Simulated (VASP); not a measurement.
# C (Im-3m) in VASP: single point with PBE

Aim: the single point of C with PBE.

All numbers are computed with VASP 6.6.1; they aren't measurements. Logs are shortened: lines on timing, memory, paths and dates and some standing lists are left out, and cuts for length are marked.

### Step 1. The cell of the first run

It takes space group Im-3m (No. 229, cubic). The conventional cell has a = 2.374 Å, b = 2.374 Å, c = 2.374 Å, α = 90.00°, β = 90.00°, γ = 90.00°. C (site symmetry m-3m) has 14 C at 2.06 to 2.37 Å within 2.7 Å.

### Step 2. Single point, PBE (6.69 Å³/atom)

Contents of INCAR:

```
PREC = Accurate
ENCUT = 600
EDIFF = 1E-6
ISMEAR = -1
SIGMA = 0.1
LREAL = False
LASPH = True
NELM = 120
ALGO = Normal
ISIF = 2
LWAVE = False
LCHARG = False
GGA = PE
NBANDS = 8
GGA_COMPAT = False
```

Contents of KPOINTS:

```
Automatic mesh
0
Gamma
  25 25 25
```

Contents of POSCAR:

```
C
1.0
   -1.1870539860      1.1870539860      1.1870539860
    1.1870539860     -1.1870539860      1.1870539860
    1.1870539860      1.1870539860     -1.1870539860
C
1
Direct
    0.0000000000      0.0000000000      0.0000000000
```

Potentials or basis: VASP PAW PBE potentials, release 64 (C).

Launch:

```sh
> cat potpaw_PBE.64/C/POTCAR > POTCAR
> mpirun -np 1 vasp_std > vasp.out
```

OUTCAR:

```text
PREC = Accurate
   ENCUT = 600
   EDIFF = 1E-6
   ISMEAR = -1
   LREAL = False
   LASPH = True
   NELM = 120
   ISIF = 2
   GGA = PE

 ion  position               nearest neighbor table
   1  0.000  0.000  0.000-

  LATTYP: Found a body centered cubic cell.
 ALAT       =     2.3741079720

  Lattice vectors:

 A1 = (  -1.1870539860,   1.1870539860,   1.1870539860)
 A2 = (   1.1870539860,  -1.1870539860,   1.1870539860)
 A3 = (   1.1870539860,   1.1870539860,  -1.1870539860)

Analysis of symmetry for initial positions (statically):
=====================================================================
 Subroutine PRICEL returns:
 Original cell was already a primitive cell.

 Routine SETGRP: Setting up the symmetry group for a
 body centered cubic supercell.

 Subroutine GETGRP returns: Found 48 space group operations
 (whereof 48 operations were pure point group operations)
 out of a pool of 48 trial point group operations.

The static configuration has the point symmetry O_h .

Analysis of symmetry for dynamics (positions and initial velocities):
=====================================================================
 Subroutine PRICEL returns:
 Original cell was already a primitive cell.

 Routine SETGRP: Setting up the symmetry group for a
 body centered cubic supercell.

 Subroutine GETGRP returns: Found 48 space group operations
 (whereof 48 operations were pure point group operations)
 out of a pool of 48 trial point group operations.

The dynamic configuration has the point symmetry O_h .

 Subroutine INISYM returns: Found 48 space group operations
 (whereof 48 operations are pure point group operations),
 and found     1 'primitive' translations

----------------------------------------------------------------------------------------

                                     Primitive cell

  volume of cell :       6.6907

  direct lattice vectors                    reciprocal lattice vectors
    -1.187053986  1.187053986  1.187053986     0.000000000  0.421210834  0.421210834
     1.187053986 -1.187053986  1.187053986     0.421210834  0.000000000  0.421210834
     1.187053986  1.187053986 -1.187053986     0.421210834  0.421210834  0.000000000

  length of vectors
     2.056037815  2.056037815  2.056037815     0.595682075  0.595682075  0.595682075
[... 71 lines left out ...]
   ISTART =      0    job   : 0-new  1-cont  2-samecut
   ICHARG =      2    charge: 1-file 2-atom 10-const
   ISPIN  =      1    spin polarized calculation?
   LNONCOLLINEAR =      F non collinear calculations
   LSORBIT =      F    spin-orbit coupling
   LASPH  =      T    aspherical Exc in radial PAW
   ENCUT  =  600.0 eV  44.10 Ry    6.64 a.u.   4.11  4.11  4.11*2*pi/ulx,y,z
   NELM   =    120;   NELMIN=  2; NELMDL= -5     # of ELM steps
   EDIFF  = 0.1E-05   stopping-criterion for ELM
   LREAL  =      F    real-space projection
   EDIFFG = 0.1E-04   stopping-criterion for IOM
   NSW    =      0    number of steps for IOM
   IBRION =     -1    ionic relax: 0-MD 1-quasi-New 2-CG
   NFREE  =      0    steps in history (QN), initial steepest desc. (CG)
   ISIF   =      2    stress and relaxation
   ISYM   =      2    0-nonsym 1-usesym 2-fastsym
   POTIM  = 0.5000    time-step for ionic-motion
   TEBEG  =    0.0;   TEEND  =   0.0 temperature during run
   PSTRESS=    0.0 pullay stress
   NELECT =       4.0000    total number of electrons
   NUPDOWN=      -1.0000    fix difference up-down
   EMIN   =  10.00;   EMAX   =-10.00  energy-range for DOS
   EFERMI =   0.00;   METHOD = LEGACY
   ISMEAR =    -1;   SIGMA  =   0.10  broadening in eV -4-tet -1-fermi 0-gaus
   EFERMI_NEDOS =   21; number of points for ismear=-14 and -15
   IALGO  =     38    algorithm
   IMIX   =      4    mixing-type and parameters
     AMIX     =   0.40;   BMIX     =  1.00
     AMIX_MAG =   1.60;   BMIX_MAG =  1.00
  volume/ion in A,a.u.               =       6.69        45.15
  Fermi-wavevector in a.u.,A,eV,Ry     =   1.379127  2.606173 25.878174  1.901992
  Thomas-Fermi vector in A             =   2.504125
   LORBIT       =      0    0 simple, 1 ext, 2 COOP (PROOUT), +10 PAW based schemes
   GGA     = PE    functional components
   LHFCALC =     F    Hartree Fock is set to
   AEXX    =    0.0000 exact exchange contribution
   IVDW    =     0    specifies the selected vdW correction
   LEPSILON=     F    determine dielectric tensor
   LRPA    =     F    only Hartree local field effects (RPA)
 non-spin polarized calculation
  energy-cutoff  :      600.00
  volume of cell :        6.69
 maximum number of plane-waves:       236
   NGX =  9   NGY =  9   NGZ =  9

 number of electron       4.0000000 magnetization

 Free energy of the ion-electron system (eV)
  ---------------------------------------------------
  ext. energy  EPLUGINS =         0.00000000
  ---------------------------------------------------
  free energy    TOTEN  =        -4.88120596 eV

  energy without entropy =       -4.86924012  energy(sigma->0) =       -4.87522304

 E-fermi :   8.4625     XC(G=0): -13.1180

 val. band max:        8.4539847205   @ k =  -0.2800   0.4400   0.1200
 cond. band min:       8.4755398063   @ k =   0.2400   0.1600  -0.0000
 fundamental gap:      0.0215550857
 Fermi energy:         8.4625461025

 k-point     1 :       0.0000    0.0000    0.0000
  band No.  band energies     occupation
      1     -11.1122      2.00000
      2      17.5358      0.00000
      3      17.5358      0.00000
      4      17.5358      0.00000
      5      41.6913      0.00000
      6      41.6913      0.00000
      7      41.6913      0.00000
      8      43.8453      0.00000
[... 243 lines left out ...]
 k-point    24 :       0.4400    0.0400    0.0000
  band No.  band energies     occupation
      1      -1.8000      2.00000
      2       1.5389      2.00000
      3      12.7997      0.00000
      4      15.9973      0.00000
      5      30.3285      0.00000
      6      31.5614      0.00000
      7      43.4189      0.00000
      8      45.5617      0.00000

 [... further k-points ...]
[... 5 lines left out ...]
  --------------------------------------------------------------------------------------
  -------------------------------------------------------------------------------------
  Total       -0.0041809     -0.0041809     -0.0041809      0.0000000      0.0000000      0.0000000
  in kB       -1.0011710     -1.0011710     -1.0011710      0.0000000      0.0000000      0.0000000
  external PRESSURE =      -1.0011710 kB  Pullay stress =       0.0000000 kB

 VOLUME and BASIS-vectors are now :
 -----------------------------------------------------------------------------
  energy-cutoff  :      600.00
  volume of cell :        6.69
      direct lattice vectors                 reciprocal lattice vectors
    -1.187053986  1.187053986  1.187053986     0.000000000  0.421210834  0.421210834
     1.187053986 -1.187053986  1.187053986     0.421210834  0.000000000  0.421210834
     1.187053986  1.187053986 -1.187053986     0.421210834  0.421210834  0.000000000

 POSITION                                       TOTAL-FORCE (eV/Angst)
 -----------------------------------------------------------------------------------
      0.00000      0.00000      0.00000         0.000000     -0.000000     -0.000000
 -----------------------------------------------------------------------------------
    total drift:                                0.000000     -0.000000     -0.000000

  FREE ENERGIE OF THE ION-ELECTRON SYSTEM (eV)
  ---------------------------------------------------
  free  energy   TOTEN  =        -4.8812059632 eV

  energy  without entropy=       -4.8692401173  energy(sigma->0) =       -4.87522304
```

stdout:

```text
POSCAR found type information on POSCAR C
 POSCAR found :  1 types and       1 ions
 scaLAPACK will be used
 LDA part: xc-table for (Slater+PW92), standard interpolation
 POSCAR, INCAR and KPOINTS ok, starting setup
 FFT: planning ... GRIDC
 FFT: planning ... GRID_SOFT
 FFT: planning ... GRID
 WAVECAR not read
 entering main loop
```

Wall time 11 s (1 thread of Intel Xeon 8481C, shared host); peak memory 0.13 GiB.

What came out:

```yaml
Free_energy: -4.8812 eV
Pressure: -0.1 GPa
Band_gap_on_the_k_mesh: zero (bands 2 and 3 overlap by 14.01 eV)
```

Levels at points of the mesh, in eV from the Fermi level:
| k point | band 1 | band 2 | band 3 | band 4 | band 5 | band 6 |
| --- | --- | --- | --- | --- | --- | --- |
| (0.00, 0.00, 0.00) | -19.57 | 9.07 | 9.07 | 9.07 | 33.23 | 33.23 |

The gap in the log of VASP goes by the Fermi energy; the results here count the filled bands.